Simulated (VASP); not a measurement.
CdSe (zincblende), r²SCAN single-point calculation: VASP's output and the unnamed code's

POSCAR

```
Cd Se
 1.0000000000000000
     0.0000000000000000    3.0677809653998871    3.0677809653998871
     3.0677809653998871    0.0000000000000000    3.0677809653998871
     3.0677809653998871    3.0677809653998871    0.0000000000000000
 Cd  Se
   1   1
Cartesian
  0.0000000000000000  0.0000000000000000 -0.0000000000000000
  1.5338904826999433  1.5338904826999433  1.5338904826999433
```

VASP ran with the recommended PBE PAW datasets (18 valence electrons in the cell).

From OUTCAR

```
k-points           NKPTS =     29   k-points in BZ     NKDIM =     29   number of bands    NBANDS=     16

   NELECT =      18.0000    total number of electrons

   dimension x,y,z NGX =    32 NGY =   32 NGZ =   32
   dimension x,y,z NGXF=    64 NGYF=   64 NGZF=   64

  energy-cutoff  :      520.00
  volume of cell :       57.74
      direct lattice vectors                 reciprocal lattice vectors
     0.000000000  3.067780965  3.067780965    -0.162984257  0.162984257  0.162984257
     3.067780965  0.000000000  3.067780965     0.162984257 -0.162984257  0.162984257
     3.067780965  3.067780965  0.000000000     0.162984257  0.162984257 -0.162984257

 k-points in reciprocal lattice and weights: KPOINTS created by Atomic Simulation Env
   0.00000000  0.00000000  0.00000000       0.002
   0.12500000  0.00000000  0.00000000       0.016
   0.25000000  0.00000000  0.00000000       0.016
   0.37500000  0.00000000  0.00000000       0.016
   0.50000000  0.00000000  0.00000000       0.008
   0.12500000  0.12500000  0.00000000       0.012
   0.25000000  0.12500000  0.00000000       0.047
   0.37500000  0.12500000  0.00000000       0.047
   ...

 E-fermi :   0.5463

 k-point     1 :       0.0000    0.0000    0.0000
  band No.  band energies     occupation
      1     -12.4332      2.00000
      2      -7.6444      2.00000
      3      -7.6444      2.00000
      4      -7.6444      2.00000
      5      -7.2717      2.00000
      6      -7.2717      2.00000
      7       0.4382      2.00000
      8       0.4382      2.00000
      9       0.4382      2.00000
     10       1.4655      0.00000
     11       6.9106      0.00000
     12       6.9106      0.00000
     13       6.9106      0.00000
     14      10.6431      0.00000
     15      12.0298      0.00000
     16      12.0298      0.00000

 k-point     2 :       0.1250    0.0000    0.0000
  band No.  band energies     occupation
      1     -12.3816      2.00000
      2      -7.6276      2.00000
      3      -7.6275      2.00000
      4      -7.5940      2.00000
      5      -7.2724      2.00000
      6      -7.2724      2.00000
      7      -0.6694      2.00000
      8       0.3187      2.00000
      9       0.3187      2.00000
     10       2.3854      0.00000
     11       6.6523      0.00000
     12       7.1113      0.00000
     13       7.1113      0.00000
     14      11.2405      0.00000
     15      11.2405      0.00000
     16      11.3900      0.00000

 k-point     3 :       0.2500    0.0000    0.0000
  band No.  band energies     occupation
      1     -12.2558      2.00000
      2      -7.5905      2.00000
      3      -7.5905      2.00000
      4      -7.4275      2.00000
      5      -7.2694      2.00000
      6      -7.2694      2.00000
      7      -2.1289      2.00000
      8       0.0529      2.00000
      9       0.0529      2.00000
     10       3.1374      0.00000
     11       6.8121      0.00000
     12       7.4109      0.00000
     13       7.4109      0.00000
     14      10.9730      0.00000
     15      11.0005      0.00000
     16      11.0005      0.00000

 k-point     4 :       0.3750    0.0000    0.0000
  band No.  band energies     occupation
      1     -12.1287      2.00000
      2      -7.5604      2.00000
      3      -7.5604      2.00000
      4      -7.2576      2.00000
      5      -7.2576      2.00000
      6      -7.1568      2.00000
      7      -3.3265      2.00000
      8      -0.1885      2.00000
      9      -0.1885      2.00000
     10       3.2804      0.00000
     11       7.4172      0.00000
     12       7.4172      0.00000
     13       7.6970      0.00000
     14      10.6842      0.00000
     15      11.9306      0.00000
     16      11.9306      0.00000

 k-point     5 :       0.5000    0.0000    0.0000
  band No.  band energies     occupation
      1     -12.0758      2.00000
      2      -7.5505      2.00000
      3      -7.5505      2.00000
      4      -7.2496      2.00000
      5      -7.2496      2.00000
      6      -6.9868      2.00000
      7      -3.8326      2.00000
      8      -0.2830      2.00000
      9      -0.2830      2.00000
     10       3.2643      0.00000
     11       7.3579      0.00000
     12       7.3579      0.00000
     13       8.1796      0.00000
     14      10.9342      0.00000
     15      13.1598      0.00000
     16      13.1598      0.00000

 k-point     6 :       0.1250    0.1250    0.0000
  band No.  band energies     occupation
      1     -12.3645      2.00000
      2      -7.6112      2.00000
      3      -7.6112      2.00000
      4      -7.5990      2.00000
      5      -7.2819      2.00000
      6      -7.2635      2.00000
      7      -0.6944      2.00000
      8       0.1157      2.00000
      9       0.1157      2.00000
     10       2.7197      0.00000
     11       6.1686      0.00000
     12       7.4027      0.00000
     13       7.4027      0.00000
     14      10.0689      0.00000
     15      11.8958      0.00000
     16      12.1714      0.00000

 ...

  Total        0.0677728      0.0677728      0.0677728     -0.0000000     -0.0000000      0.0000000
  in kB        1.8804550      1.8804550      1.8804550     -0.0000000     -0.0000000      0.0000000
  external PRESSURE =       1.8804550 kB  Pullay stress =       0.0000000 kB

 POSITION                                       TOTAL-FORCE (eV/Angst)
 -----------------------------------------------------------------------------------
      0.00000      0.00000      0.00000         0.000000      0.000000      0.000000
      1.53389      1.53389      1.53389        -0.000000     -0.000000     -0.000000
 -----------------------------------------------------------------------------------
    total drift:                               -0.000004     -0.000004     -0.000004

  FREE ENERGIE OF THE ION-ELECTRON SYSTEM (eV)
  ---------------------------------------------------
  free  energy   TOTEN  =       -35.9158161575 eV

  energy  without entropy=      -35.9158161575  energy(sigma->0) =      -35.91581616
```

Datasets and cutoffs are each program's own. VASP's cell holds 18 valence electrons and the unnamed code's 36. The unnamed code's stress includes a Pulay correction; VASP's doesn't.

Q: What does the unnamed code give for the same cell and level of theory?

A: gap between bands v and c 1.04 eV; least direct gap 1.04 eV; pressure -0.1 GPa.

The unnamed code printed

```
SCF 1 converged in 6 iterations: F = -13747.836040 eV  dr2 = 2.10e-8
  greatest PAW one-centre occupation: 1.001 electrons in one spin orbital (limit 2), on the Cd atom at site 0 (counted from 0), in its partial waves of l = 1
NSCF: frozen V_eff on 6 k-points
SCF converged after 6 iterations
Free energy (F): -13747.836040 eV
Harris-Foulkes:  -13747.836040 eV  (|F-HF|=5.08e-9)
Internal energy: -13747.836040 eV  (E = F + TS)
E sigma→0 (E₀):  -13747.836040 eV
Fermi energy:    6.806363 eV
--- Per-component energies (eV) ---
  E_band       = -939.098307
  E_kinetic    = 624.095229
  E_local      = -6439.903713  (includes V_loc(G=0)·N_el)
  E_nonlocal   = -560.663265
  E_hartree    = 3060.552077
  E_xc         = -266.531895
  E_vxc        = -351.515478  (∫ρ·V_xc dr)
  E_paw        = -6031.417292  (= ΣΔE_a)
  E_vpaw       = -354.731584  (= ΣTr[D̂ρ^β])
  E_aug_tail   = -0.000202  (compensation charges beyond the density's cutoff)
  E_vtau       = 22.523980  (kinetic-family band-sum trace: ∫τ·v_τ [+ j·A + Jᵃ·Aᵃ] dr)
  E_ewald      = -4131.637438
  E_core_change = -2.329541  (= ΣΔE_core)
  E_smearing   = -0.000000  (= −TS)
  E_closure    = 0.000000  (closes the sum)
  Σ components = -13747.836040   (vs F -13747.836040, Δ=0.00e0)
--- Forces (eV/Å), atoms counted from 1 ---
  atom   1  Cd     0.00000000    -0.00000000    -0.00000000
  atom   2  Se    -0.00000000     0.00000000    -0.00000000
  max |Σ_I F_I| component: 7.86e-17 eV/Å
--- Stress (GPa, compression-positive) ---
       -0.050977       0.000000      -0.000000
       -0.000000      -0.050977       0.000000
       -0.000000       0.000000      -0.050977
  P = ⅓ Tr σ = -0.0510 GPa (-0.510 kbar)
--- Band table (eV; the first three rows and the last of 29) ---
  k-point 0: bands = ["-97.5543", "-57.7142", "-57.7142", "-57.7142", "-40.4914", "-40.4914", "-40.4914", "-40.4871", "-40.4871", "-6.0497", "-1.3095", "-1.3095", "-1.3095", "-0.9437", "-0.9437", "6.8064", "6.8064", "6.8064", "7.8435", "13.2946", "13.2946", "13.2946"]
  k-point 1: bands = ["-97.5543", "-57.7142", "-57.7142", "-57.7142", "-40.4914", "-40.4914", "-40.4914", "-40.4871", "-40.4871", "-5.9980", "-1.2928", "-1.2928", "-1.2589", "-0.9443", "-0.9443", "5.7045", "6.6875", "6.6875", "8.7587", "13.0287", "13.4945", "13.4945"]
  k-point 2: bands = ["-97.5543", "-57.7143", "-57.7142", "-57.7142", "-40.4915", "-40.4914", "-40.4914", "-40.4871", "-40.4871", "-5.8719", "-1.2563", "-1.2563", "-1.0926", "-0.9413", "-0.9413", "4.2477", "6.4229", "6.4229", "9.5131", "13.1746", "13.7938", "13.7938"]
  k-point 28: bands = ["-97.5543", "-57.7144", "-57.7143", "-57.7143", "-40.4915", "-40.4914", "-40.4914", "-40.4871", "-40.4871", "-5.5796", "-1.1244", "-1.1212", "-0.9759", "-0.9381", "-0.4740", "2.9656", "4.6311", "4.6876", "12.2249", "12.3206", "13.8233", "14.8331"]
```

VASP's potentials hold 18 valence electrons a cell and the unnamed code's 36, so a difference between the two programs can come from the potentials and not from the codes.

Timing: a run of the r2SCAN single point behind this (2 atoms in its input) needed 61 s (wall time) on one MPI rank of Intel Xeon Platinum 8488C. The command was `mpirun -np 1 vasp_std`. The host was shared with other jobs.
